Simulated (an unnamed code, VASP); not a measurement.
**Two plane-wave programs on GaSb**

```xyz
2
Lattice="0.0000 3.0590 3.0590 3.0590 0.0000 3.0590 3.0590 3.0590 0.0000" Properties=species:S:1:pos:R:3 pbc="T T T"
Ga    0.0322    0.0237    0.0118
Sb    1.4427    1.5504    1.5019
```

Alike in both runs: task single point; functional PBE; k mesh 4 × 4 × 4; no spin polarisation.

|  | VASP | unnamed code |
| --- | --- | --- |
| version | VASP 6.6.1 | unnamed code |
| potentials or method | VASP PAW PBE potentials, release 64 (Ga_d, Sb), cutoff 520 eV | plane waves, PAW |
| occupations | methfessel-paxton of order 1, width 0.02 eV | cold, width 0.02 eV |
| valence electrons in the cell | 18 | 28 |

The unnamed code gave:

- pressure (GPa): 3.4
- traceless stress, the component that is largest in VASP (GPa): 2.60
- rms of the force components (eV/Å): 0.567

What did VASP give for the same quantities?

Pressure (GPa): 3.5; traceless stress, the component that is largest in VASP (GPa): 2.63; rms of the force components (eV/Å): 0.573.

Atom by atom the forces differ by 0.006 eV/Å (rms over components). VASP's potentials hold 18 valence electrons a cell and the unnamed code's 28, so a difference there can come from the potentials and not from the codes. The unnamed code's warnings: stress scf threshold loose.

The k mesh is coarse, so the values compare programs but aren't converged. Neither program's run includes spin-orbit coupling.
